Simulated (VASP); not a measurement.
Crystal: LaYMg4.

```xyz
6
Lattice="0.0000 4.3473 4.3473 4.3473 0.0000 4.3473 4.3473 4.3473 0.0000" Properties=species:S:1:pos:R:3 pbc="T T T"
La    2.1737    2.1737    2.1737
Mg    3.2595    5.4352    3.2595
Mg    3.2595    3.2595    5.4352
Mg    5.4352    5.4352    5.4352
Mg    5.4352    3.2595    3.2595
Y     0.0000    0.0000    0.0000
```

| Item | Value |
| --- | --- |
| Program | VASP 6.6.1 |
| Task | relaxation of cell and atoms |
| Functional | PBEsol |
| Potentials or basis | VASP PAW PBE potentials, release 64 (La, Mg, Y_sv) |
| Cutoff | 600 eV |
| k mesh | 6 × 6 × 6 |
| Occupations | gaussian, width 0.05 eV |
| Spin | no spin polarisation |

At the start: pressure -1.6 GPa; volume 27.39 Å³/atom.

Q: How do energy, volume and symmetry change on relaxing?

A: Over 6 steps the energy falls by 6.1 meV/atom and the volume is 26.24 Å³/atom (-4.2 %); space group F-43m (No. 216, to 0.1 Å) before and after.

The path:
| step | energy change (eV) | largest force (eV/Å) | pressure (GPa) | volume (Å³) |
| --- | --- | --- | --- | --- |
| 1 | 0.0000 | 0.0210 | -1.64 | 164.32 |
| 2 | -0.0367 | 0.0161 | -0.09 | 157.75 |
| 3 | -0.0368 | 0.0158 | 0.00 | 157.39 |
| 4 | -0.0368 | 0.0156 | 0.04 | 157.25 |
| 5 | -0.0368 | 0.0081 | 0.00 | 157.39 |
| 6 | -0.0368 | 0.0047 | -0.01 | 157.45 |

Final structure:
```yaml
crystal:
  lattice:
    - [0.00000, 4.28582, 4.28582]
    - [4.28582, 0.00000, 4.28582]
    - [4.28582, 4.28582, 0.00000]
  atoms:
    - { symbol: La, position: [0.25000, 0.25000, 0.25000] }
    - { symbol: Mg, position: [0.62526, 0.12421, 0.62526] }
    - { symbol: Mg, position: [0.62526, 0.62526, 0.12421] }
    - { symbol: Mg, position: [0.62526, 0.62526, 0.62526] }
    - { symbol: Mg, position: [0.12421, 0.62526, 0.62526] }
    - { symbol: Y, position: [0.00000, 0.00000, 0.00000] }
```

Caveat: the PAW data sets were made with another functional, which shifts forces and pressure a little.

The PBEsol cell relaxation behind this (6 atoms in its input) needed 4.9 min on one MPI rank of Intel Xeon Platinum 8375C (Ice Lake). The command was `mpirun -np 1 vasp_std > vasp.out`. The host was shared with other jobs.
